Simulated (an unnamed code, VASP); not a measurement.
## GaN: VASP beside the unnamed code

```
CELL_PARAMETERS angstrom
0.00000 2.25350 2.25350
2.25350 0.00000 2.25350
2.25350 2.25350 0.00000
ATOMIC_POSITIONS crystal
Ga 0.93344 0.93344 0.06656
N 0.75000 0.75000 0.75000
```

Alike in both runs: task single point; functional PBEsol; k mesh 10 × 10 × 10; occupations gaussian, width 0.05 eV; no spin polarisation.

|  | VASP | unnamed code |
| --- | --- | --- |
| version | VASP 6.6.1 | unnamed code |
| potentials or method | VASP PAW PBE potentials, release 64 (Ga_d, N), cutoff 520 eV | scalar-relativistic, plane waves, PAW |
| valence electrons in the cell | 18 | 18 |

VASP gave:

| Property | Result |
| --- | --- |
| gap on the k mesh at the Fermi level (eV) | 1.42 |
| least direct gap on the mesh (eV) | 1.42 |
| pressure (GPa) | 7.0 |
| traceless stress, the component that is largest in VASP (GPa) | 17.50 |
| rms of the force components (eV/Å) | 1.838 |

Task: Estimate the unnamed code's values.

Result: gap on the k mesh at the Fermi level (eV): 1.41; least direct gap on the mesh (eV): 1.41; pressure (GPa): 7.4; traceless stress, the component that is largest in VASP (GPa): 18.05; rms of the force components (eV/Å): 1.868.

VASP's potentials were made for PBE, not for PBEsol. Atom by atom the forces differ by 0.030 eV/Å (rms over components).
